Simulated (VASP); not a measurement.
# Sr (I-42m) in VASP: single point with PBEsol

Aim: the single point of Sr with PBEsol.

All numbers are computed with VASP 6.6.1; they aren't measurements. Logs are shortened: lines on timing, memory, paths and dates and some standing lists are left out, and cuts for length are marked.

## (1) The cell of the first run

Symmetry: I-42m, No. 121, tetragonal system. Conventional cell: a = 8.557 Å, b = 8.557 Å, c = 7.145 Å, α = 90.00°, β = 90.00°, γ = 90.00°. Within 5.3 Å of Sr (site symmetry m) lie 11 Sr at 4.07 to 4.82 Å.

## (2) Single point, PBEsol (strained and its atoms moved)

The input, INCAR:

```
SYSTEM = Sr
PREC     = Accurate       ! precision mode
ENCUT    = 520            ! plane-wave cutoff, eV
EDIFF    = 1E-7           ! SCF threshold, eV
ISMEAR   = 0              ! smearing method
SIGMA    = 0.1            ! smearing width, eV
LREAL    = .False.        ! projectors in reciprocal space
LASPH    = .True.         ! aspherical terms in the spheres
NELM     = 80             ! most SCF steps
ALGO     = Fast           ! electronic algorithm
ISIF     = 2              ! what is computed and relaxed
LWAVE    = .False.        ! write WAVECAR
LCHARG   = .False.        ! write CHGCAR
GGA      = PS             ! functional
NBANDS   = 28             ! bands
```

The input, KPOINTS:

```
regular mesh
0
Gamma
  8 8 8
  0 0 0
```

The input, POSCAR:

```
Sr
1.0
   -4.2784361715      4.2784361715      3.5726569772
    4.2784361715     -4.2784361715      3.5726569772
    4.2784361715      4.2784361715     -3.5726569772
Sr
4
Direct
    0.1883731238      0.6883731238      0.8367306242
    0.8516424896      0.3516424896      0.1632693758
    0.6483575104      0.8116268762      0.5000000000
    0.3116268762      0.1483575104      0.5000000000
```

Potentials or basis: VASP PAW PBE potentials, release 64 (Sr_sv).

Launch:

```sh
cat potpaw_PBE.64/Sr_sv/POTCAR > POTCAR
mpirun -np 1 vasp_std > vasp.out
```

OUTCAR:

```text
SYSTEM = Sr
   PREC = Accurate
   ENCUT = 520
   EDIFF = 1E-7
   ISMEAR = 0
   LREAL = .False.
   LASPH = .True.
   NELM = 80
   ISIF = 2
   GGA = PS

 ion  position               nearest neighbor table
   1  0.188  0.688  0.837-   2 4.07   2 4.08   2 4.08   4 4.37   3 4.37   4 4.51   3 4.51   3 4.51
                             4 4.51   3 4.82   4 4.82
   2  0.852  0.352  0.163-   1 4.07   1 4.08   1 4.08   4 4.37   3 4.37   4 4.51   3 4.51   4 4.51
                             3 4.51   3 4.82   4 4.82
   3  0.648  0.812  0.500-   4 4.07   4 4.08   4 4.08   1 4.37   2 4.37   2 4.51   1 4.51   2 4.51
                             1 4.51   2 4.82   1 4.82
   4  0.312  0.148  0.500-   3 4.07   3 4.08   3 4.08   1 4.37   2 4.37   2 4.51   1 4.51   2 4.51
                             1 4.51   2 4.82   1 4.82

  LATTYP: Found a body centered tetragonal cell.
 ALAT       =     8.5568723430
 C/A-ratio  =     0.8350380452

  Lattice vectors:

 A1 = (  -4.2784361715,   4.2784361715,   3.5726569772)
 A2 = (   4.2784361715,  -4.2784361715,   3.5726569772)
 A3 = (   4.2784361715,   4.2784361715,  -3.5726569772)

Analysis of symmetry for initial positions (statically):
=====================================================================
 Subroutine PRICEL returns:
 Original cell was already a primitive cell.

 Routine SETGRP: Setting up the symmetry group for a
 body centered tetragonal supercell.

 Subroutine GETGRP returns: Found  8 space group operations
 (whereof  4 operations were pure point group operations)
 out of a pool of 16 trial point group operations.

The static configuration has the point symmetry S_4 .
 The point group associated with its full space group is D_2d.

Analysis of symmetry for dynamics (positions and initial velocities):
=====================================================================
 Subroutine PRICEL returns:
 Original cell was already a primitive cell.

 Routine SETGRP: Setting up the symmetry group for a
 body centered tetragonal supercell.

 Subroutine GETGRP returns: Found  8 space group operations
 (whereof  4 operations were pure point group operations)
 out of a pool of 16 trial point group operations.

The dynamic configuration has the point symmetry S_4 .
 The point group associated with its full space group is D_2d.

 Subroutine INISYM returns: Found  8 space group operations
 (whereof  4 operations are pure point group operations),
 and found     1 'primitive' translations

----------------------------------------------------------------------------------------

                                     Primitive cell

  volume of cell :     261.5902

  direct lattice vectors                    reciprocal lattice vectors
    -4.278436172  4.278436172  3.572656977     0.000000000  0.116865130  0.139951863
     4.278436172 -4.278436172  3.572656977     0.116865130  0.000000000  0.139951863
     4.278436172  4.278436172 -3.572656977     0.116865130  0.116865130  0.000000000

  length of vectors
     7.026657102  7.026657102  7.026657102     0.182329325  0.182329325  0.165272252

  position of ions in fractional coordinates (direct lattice)
     0.188373124  0.688373124  0.836730624
     0.851642490  0.351642490  0.163269376
     0.648357510  0.811626876  0.500000000
     0.311626876  0.148357510  0.500000000

  ion indices of the primitive-cell ions
   primitive index   ion index
                 1           1
                 2           2
                 3           3
                 4           4

----------------------------------------------------------------------------------------

 KPOINTS: regular mesh

Automatic generation of k-mesh.
 Grid dimensions read from file:
 generate k-points for:    8    8    8

 Generating k-lattice:

  Cartesian coordinates                     Fractional coordinates (reciprocal lattice)
     0.000000000  0.014608141  0.017493983     0.125000000  0.000000000  0.000000000
     0.014608141  0.000000000  0.017493983     0.000000000  0.125000000  0.000000000
     0.014608141  0.014608141  0.000000000     0.000000000  0.000000000  0.125000000

  Length of vectors
     0.022791166  0.022791166  0.020659032

  Shift w.r.t. Gamma in fractional coordinates (k-lattice)
     0.000000000  0.000000000  0.000000000

 Subroutine IBZKPT returns following result:
 ===========================================

 Found     59 irreducible k-points:

 Following reciprocal coordinates:
            Coordinates               Weight
  0.000000  0.000000  0.000000      1.000000
  0.125000  0.000000  0.000000      8.000000
  0.250000  0.000000  0.000000      8.000000
  0.375000  0.000000 -0.000000      8.000000
  0.500000  0.000000  0.000000      4.000000
  0.125000  0.125000  0.000000      8.000000
[... 16 lines left out ...]
  0.250000  0.125000  0.125000     16.000000
  0.375000  0.125000  0.125000      8.000000
 [... further k-points ...]
   k-points           NKPTS =     59   k-points in BZ     NKDIM =     59   number of bands    NBANDS=     28
   number of dos      NEDOS =    301   number of ions     NIONS =      4
   total plane-waves  NPLWV = 157464
   dimension x,y,z NGX =    54 NGY =   54 NGZ =   54
   dimension x,y,z NGXF=   108 NGYF=  108 NGZF=  108
   ions per type =               4
   NGX,Y,Z   is equivalent  to a cutoff of  12.78, 12.78, 12.78 a.u.
   NGXF,Y,Z  is equivalent  to a cutoff of  25.55, 25.55, 25.55 a.u.
 SYSTEM =  Sr
   PREC   = accura    normal or accurate (medium, high low for compatibility)
   ISTART =      0    job   : 0-new  1-cont  2-samecut
   ICHARG =      2    charge: 1-file 2-atom 10-const
   ISPIN  =      1    spin polarized calculation?
   LNONCOLLINEAR =      F non collinear calculations
   LSORBIT =      F    spin-orbit coupling
   LASPH  =      T    aspherical Exc in radial PAW
   ENCUT  =  520.0 eV  38.22 Ry    6.18 a.u.  13.06 13.06 13.06*2*pi/ulx,y,z
   NELM   =     80;   NELMIN=  2; NELMDL= -5     # of ELM steps
   EDIFF  = 0.1E-06   stopping-criterion for ELM
   LREAL  =      F    real-space projection
   EDIFFG = 0.1E-05   stopping-criterion for IOM
   NSW    =      0    number of steps for IOM
   IBRION =     -1    ionic relax: 0-MD 1-quasi-New 2-CG
   NFREE  =      0    steps in history (QN), initial steepest desc. (CG)
   ISIF   =      2    stress and relaxation
   ISYM   =      2    0-nonsym 1-usesym 2-fastsym
   POTIM  = 0.5000    time-step for ionic-motion
   TEBEG  =    0.0;   TEEND  =   0.0 temperature during run
   PSTRESS=    0.0 pullay stress
   NELECT =      40.0000    total number of electrons
   NUPDOWN=      -1.0000    fix difference up-down
   EMIN   =  10.00;   EMAX   =-10.00  energy-range for DOS
   EFERMI =   0.00;   METHOD = LEGACY
   ISMEAR =     0;   SIGMA  =   0.10  broadening in eV -4-tet -1-fermi 0-gaus
   EFERMI_NEDOS =   21; number of points for ismear=-14 and -15
   IALGO  =     68    algorithm
   IMIX   =      4    mixing-type and parameters
     AMIX     =   0.40;   BMIX     =  1.00
     AMIX_MAG =   1.60;   BMIX_MAG =  1.00
  volume/ion in A,a.u.               =      65.40       441.32
  Fermi-wavevector in a.u.,A,eV,Ry     =   0.875429  1.654321 10.427182  0.766376
  Thomas-Fermi vector in A             =   1.995099
   LORBIT       =      0    0 simple, 1 ext, 2 COOP (PROOUT), +10 PAW based schemes
   GGA     = PS    functional components
   LHFCALC =     F    Hartree Fock is set to
   AEXX    =    0.0000 exact exchange contribution
   IVDW    =     0    specifies the selected vdW correction
   LEPSILON=     F    determine dielectric tensor
   LRPA    =     F    only Hartree local field effects (RPA)
 non-spin polarized calculation
 RMM-DIIS sequential band-by-band and
 Gauss-broadening in eV      SIGMA  =   0.10
  energy-cutoff  :      520.00
  volume of cell :      261.59
 maximum number of plane-waves:      7094
 NGX is ok and might be reduce to    54

 number of electron      40.0000000 magnetization

 Free energy of the ion-electron system (eV)
  ---------------------------------------------------
  ext. energy  EPLUGINS =         0.00000000
  ---------------------------------------------------
  free energy    TOTEN  =        -6.56896412 eV

  energy without entropy =       -6.54806556  energy(sigma->0) =       -6.55851484

 E-fermi :   0.9301     XC(G=0):  -6.8714

 val. band max:        0.9199988431   @ k =   0.5000   0.5000   0.2500
 cond. band min:       0.9332562876   @ k =  -0.3750   0.2500  -0.0000
 fundamental gap:      0.0132574445
 Fermi energy:         0.9300591196

 k-point     1 :       0.0000    0.0000    0.0000
  band No.  band energies     occupation
      1     -35.9190      2.00000
      2     -35.9107      2.00000
      3     -35.9022      2.00000
      4     -35.9022      2.00000
      5     -17.9476      2.00000
      6     -17.9465      2.00000
[... 20 lines left out ...]
     27       2.0182      0.00000
     28       2.9336      0.00000

 k-point     2 :       0.1250    0.0000    0.0000
  band No.  band energies     occupation
      1     -35.9183      2.00000
      2     -35.9106      2.00000
      3     -35.9026      2.00000
      4     -35.9026      2.00000
      5     -17.9520      2.00000
      6     -17.9500      2.00000
[... 20 lines left out ...]
     27       2.2980      0.00000
     28       2.9679      0.00000

 k-point     3 :       0.2500    0.0000    0.0000
  band No.  band energies     occupation
      1     -35.9165      2.00000
      2     -35.9101      2.00000
      3     -35.9040      2.00000
      4     -35.9036      2.00000
      5     -17.9598      2.00000
      6     -17.9563      2.00000
[... 20 lines left out ...]
     27       2.4194      0.00000
     28       2.7722      0.00000

 k-point     4 :       0.3750    0.0000   -0.0000
  band No.  band energies     occupation
      1     -35.9139      2.00000
      2     -35.9095      2.00000
      3     -35.9057      2.00000
      4     -35.9050      2.00000
      5     -17.9655      2.00000
      6     -17.9615      2.00000
[... 578 lines left out ...]
     27       2.3754      0.00000
     28       2.6941      0.00000

 k-point    23 :       0.2500    0.1250    0.1250
  band No.  band energies     occupation
      1     -35.9136      2.00000
      2     -35.9094      2.00000
      3     -35.9064      2.00000
      4     -35.9048      2.00000
      5     -17.9612      2.00000
      6     -17.9564      2.00000
[... 20 lines left out ...]
     27       2.4356      0.00000
     28       2.5176      0.00000

 k-point    24 :       0.3750    0.1250    0.1250
  band No.  band energies     occupation
      1     -35.9120      2.00000
      2     -35.9096      2.00000
      3     -35.9063      2.00000
      4     -35.9062      2.00000
      5     -17.9620      2.00000
      6     -17.9576      2.00000
[... 20 lines left out ...]
     27       2.4819      0.00000
     28       2.5715      0.00000

 [... further k-points ...]

------------------------ aborting loop because EDIFF is reached ----------------------------------------

  FORCE on cell =-STRESS in cart. coord.  units (eV):
  Direction    XX          YY          ZZ          XY          YZ          ZX
  --------------------------------------------------------------------------------------
  -------------------------------------------------------------------------------------
  Total       -2.2322932     -2.2322932     -1.0434111      0.0000000     -0.0000000      0.0000000
  in kB      -13.6722628    -13.6722628     -6.3906438      0.0000000     -0.0000000      0.0000000
  external PRESSURE =     -11.2450564 kB  Pullay stress =       0.0000000 kB

 VOLUME and BASIS-vectors are now :
 -----------------------------------------------------------------------------
  energy-cutoff  :      520.00
  volume of cell :      261.59
      direct lattice vectors                 reciprocal lattice vectors
    -4.278436172  4.278436172  3.572656977     0.000000000  0.116865130  0.139951863
     4.278436172 -4.278436172  3.572656977     0.116865130  0.000000000  0.139951863
     4.278436172  4.278436172 -3.572656977     0.116865130  0.116865130  0.000000000

 POSITION                                       TOTAL-FORCE (eV/Angst)
 -----------------------------------------------------------------------------------
      5.71912      1.44068      0.14296        -0.053238     -0.053238     -0.118455
     -1.44068      2.83776      3.71562         0.053238      0.053238     -0.118455
      2.83776      1.44068      3.42969         0.053238     -0.053238      0.118455
      1.44068      2.83776     -0.14296        -0.053238      0.053238      0.118455
 -----------------------------------------------------------------------------------
    total drift:                                0.000016     -0.000003     -0.000024

  FREE ENERGIE OF THE ION-ELECTRON SYSTEM (eV)
  ---------------------------------------------------
  free  energy   TOTEN  =        -6.5689641191 eV

  energy  without entropy=       -6.5480655567  energy(sigma->0) =       -6.55851484
```

Run time: 11 min. Hardware: 1 thread of Intel Xeon 6975P-C (Granite Rapids), shared host; peak memory 0.59 GiB.

Results:

```
Free energy            : -6.5690 eV
Pressure               : -1.1 GPa
Largest force          : 0.140 eV/Å
Band gap on the k mesh : zero (bands 20 and 21 overlap by 0.61 eV)
```

Forces on the atoms (eV/Å):
```
Sr  -0.053 -0.053 -0.118
Sr   0.053  0.053 -0.118
Sr   0.053 -0.053  0.118
Sr  -0.053  0.053  0.118
```

Stress tensor (GPa, compression positive):
```
-1.37  0.00  0.00
 0.00 -1.37  0.00
 0.00  0.00 -0.64
```

Levels at points of the mesh, in eV from the Fermi level:
```csv
k point,band 18,band 19,band 20,band 21,band 22,band 23
"(0.00, 0.00, 0.00)",-0.04,0.14,0.18,0.18,0.18,0.23
"(0.50, 0.00, 0.00)",-1.89,-0.59,-0.51,0.17,0.18,0.63
"(0.50, 0.50, 0.00)",-1.92,-0.17,0.11,0.17,0.19,0.32
"(0.50, 0.50, 0.50)",-1.49,-1.19,-0.94,-0.42,0.09,1.02
```

Caveat: the cell differs from its parent crystal (strained and its atoms moved); the PAW data sets were made with another functional, which shifts forces and pressure a little.
